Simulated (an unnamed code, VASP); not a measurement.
SnO: VASP beside the unnamed code

The input INCAR:

```
PREC     = Accurate       # precision mode
ENCUT    = 520            # plane-wave cutoff, eV
EDIFF    = 1E-7           # SCF threshold, eV
ISMEAR   = 0              # smearing method
SIGMA    = 0.05           # smearing width, eV
LREAL    = F              # projectors in reciprocal space
LASPH    = T              # aspherical terms in the spheres
NELM     = 60             # most SCF steps
ALGO     = Normal         # electronic algorithm
ISIF     = 2              # what is computed and relaxed
LWAVE    = F              # write WAVECAR
LCHARG   = F              # write CHGCAR
GGA      = PS             # functional
IVDW     = 12             # dispersion correction
NBANDS   = 28             # bands
```

File KPOINTS:

```
regular mesh
0
Gamma
  8 6 6
```

File POSCAR:

```
SnO
1.0
    3.4137175875      0.0000000000      0.0000000000
    0.0000000000      5.7734008200      0.0000000000
    0.0000000000      0.0000000000      4.2219700000
Sn O
2 2
Direct
    0.0000000000      0.2319090000      0.5131440000
    0.5000000000      0.7680910000      0.0131440000
    0.0000000000      0.8912500000      0.7368570000
    0.5000000000      0.1087500000      0.2368570000
```

Input for the unnamed code:

```yaml
crystal:
  lattice:
    - [3.4137175875, 0.0, 0.0]
    - [0.0, 5.77340082, 0.0]
    - [0.0, 0.0, 4.22197]
  atoms:
    - { symbol: Sn, position: [0.0, 0.231909, 0.513144] }
    - { symbol: Sn, position: [0.5, 0.768091, 0.013144] }
    - { symbol: O, position: [0.0, 0.89125, 0.736857] }
    - { symbol: O, position: [0.5, 0.10875, 0.236857] }
basis:
  ecutwfc: 420
kpoints:
  mp_grid: { grid: [8, 6, 6] }
hamiltonian:
  xc: pbesol
  dispersion: d3bj
scf:
  occupations: { method: gaussian, width: 0.05 }
output:
  forces: true
  stress: true
  eigenvalues: true
```

Change from the starting cell: strain +0.0175 x Voigt [1, 1, 0, 0, 0, 0], atoms carried along.

Alike in both runs: task single point; functional PBEsol; dispersion D3(BJ); k mesh 8 × 6 × 6; occupations gaussian, width 0.05 eV; no spin polarisation.

|  | VASP | unnamed code |
| --- | --- | --- |
| version | VASP 6.6.1 | unnamed code |
| potentials or method | VASP PAW PBE potentials, release 64 (Sn_d, O) | scalar-relativistic, plane waves, PAW |
| plane-wave cutoff (eV) | 520 | 420 |
| valence electrons in the cell | 40 | 40 |

The unnamed code gave:

| Item | Value |
| --- | --- |
| gap on the k mesh at the Fermi level (eV) | 1.38 |
| least direct gap on the mesh (eV) | 2.09 |
| pressure (GPa) | -6.9 |
| traceless stress, the component that is largest in VASP (GPa) | -1.18 |
| rms of the force components (eV/Å) | 0.385 |

Estimate VASP's values.

gap on the k mesh at the Fermi level (eV): 1.38; least direct gap on the mesh (eV): 2.08; pressure (GPa): -6.8; traceless stress, the component that is largest in VASP (GPa): -1.14; rms of the force components (eV/Å): 0.356.

VASP's potentials were made for PBE, not for PBEsol. Atom by atom the forces differ by 0.030 eV/Å (rms over components).

How long it took:

|  | VASP | unnamed code |
| --- | --- | --- |
| wall time | not given | 21 s |
| run on | 1 core | 1 thread |
| processor | Intel Xeon Platinum 8488C (Sapphire Rapids) | Intel Xeon at 2.5 GHz (Skylake/Cascade Lake) |
| launch command | `mpirun -np 1 vasp_std > vasp.out` | `dft run input.yaml --threads 1 --pin off --max-ram 2560MiB --backend cpu --events-out ev --progress --plain --runs-dir out` |

Each run was timed once on a host shared with other jobs, which can slow it. A run may also have computed things that aren't shown. The unnamed code was a development build. These times show the scale of the cost.
